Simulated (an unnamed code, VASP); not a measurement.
**Two plane-wave programs on CoCl3**

```
Co Cl
1.0
     4.71442    0.00000    0.00000
     0.00000    4.71442    0.00000
     0.00000    0.00000    4.71442
Co Cl
1 3
Cartesian
  0.0000 0.0000 0.0000
  2.3572 0.0000 0.0000
  0.0000 0.0000 2.3572
  0.0000 2.3572 0.0000
```

Alike in both runs: task single point; functional PBE; k mesh 6 × 6 × 6; occupations gaussian, width 0.05 eV; collinear spin; Hubbard terms Co d U = 3.3 eV.

|  | VASP | unnamed code |
| --- | --- | --- |
| version | VASP 6.6.1 | unnamed code |
| potentials or method | VASP PAW PBE potentials, release 64 (Co, Cl) | scalar-relativistic, plane waves, PAW |
| plane-wave cutoff (eV) | 520 | 420 |
| valence electrons in the cell | 30 | 38 |

```tsv
	VASP	unnamed code	unnamed code less VASP
gap on the k mesh at the Fermi level (eV)	none	none	-
pressure (GPa)	-0.3	1.4	+1.68
net moment per atom (μB)	0.69	0.63	-0.057
size of the moment on the site where the two differ most (μB)	0.11	0.01	-0.100
```

Site moments also hang on the region over which each program counts them. The programs project onto different local orbitals, so the same U acts differently, and such runs can settle in different states. A gap of «none» marks a metal or a gap that the smearing closes. VASP's potentials hold 30 valence electrons a cell and the unnamed code's 38, so a difference there can come from the potentials and not from the codes. The unnamed code's warnings: filled band counts differ across k points, symmetry narrowed by occupation matrices.

How long it took:

|  | VASP | unnamed code |
| --- | --- | --- |
| wall time | not given | 11 s |
| run on | 1 core | 2 threads |
| processor | virtual AMD Turin | Arm Neoverse V2 |
| launch command | `mpirun -np 1 vasp_std > vasp.out` | `dft run input.yaml --threads 2 --pin off --max-ram 2662MiB --backend cpu --events-out ev --progress --plain --runs-dir out` |

Each time is that of a single run on a shared host, so it is rough. A run may also have computed things that aren't shown. The unnamed code was a development build. These times show the scale of the cost.
